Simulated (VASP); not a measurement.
Set up this calculation in VASP 6.6.1, as the native input.

```
Task                   : single point
Functional             : LDA
Potentials or basis    : VASP PAW LDA potentials, release 64 (Al, O)
Cutoff                 : 600 eV
k mesh                 : 12 × 12 × 2
Occupations            : gaussian, width 0.01 eV
Spin                   : no spin polarisation
Dipole correction      : no
Further INCAR settings : ALGO = Normal; EDIFF = 1e-06; NBANDS = 20
```

The structure of Al2O3 lies in POSCAR:

```
Al2O3
1.0
    2.9347163855      0.0000000000      0.0000000000
   -1.4673576840      2.5415392248      0.0000000000
    0.0000000000      0.0000000000      9.4998743038
Al O
2 3
Direct
    0.0000000000      0.0000000000      0.1499920000
    0.0000000000      0.0000000000      0.8500080000
    0.3333333333      0.6666666667      0.2223170000
    0.6666666667      0.3333333333      0.0000000000
    0.3333333333      0.6666666667      0.7776830000
```

The input as run:

INCAR

```
PREC = Accurate
ENCUT = 600
EDIFF = 1E-6
ISMEAR = 0
SIGMA = 0.01
LREAL = F
LASPH = T
NELM = 120
ALGO = Normal
ISIF = 2
LWAVE = F
LCHARG = F
NBANDS = 20
GGA_COMPAT = F
```

KPOINTS

```
Automatic mesh
0
Gamma
  12 12 2
```

Potentials or basis: VASP PAW LDA potentials, release 64 (Al, O).

Command:

```bash
$ cat potpaw_LDA.64/Al/POTCAR potpaw_LDA.64/O/POTCAR > POTCAR
$ mpirun -np 1 vasp_std > vasp.out
```

Results of the run:

The pressure is -12.7 GPa. The largest force is 1.037 eV/Å and the band gap on the k mesh is 4.30 eV (least direct gap 4.52 eV).

Caveat: the stress differs along the axes, from -14 to -9 GPa; forces of over 1 eV/Å act on the atoms, so gaps and moduli don't describe the material at rest.

Wall time 56 s on 1 thread of Intel Xeon 8481C, on a shared host, peak memory 0.19 GiB.
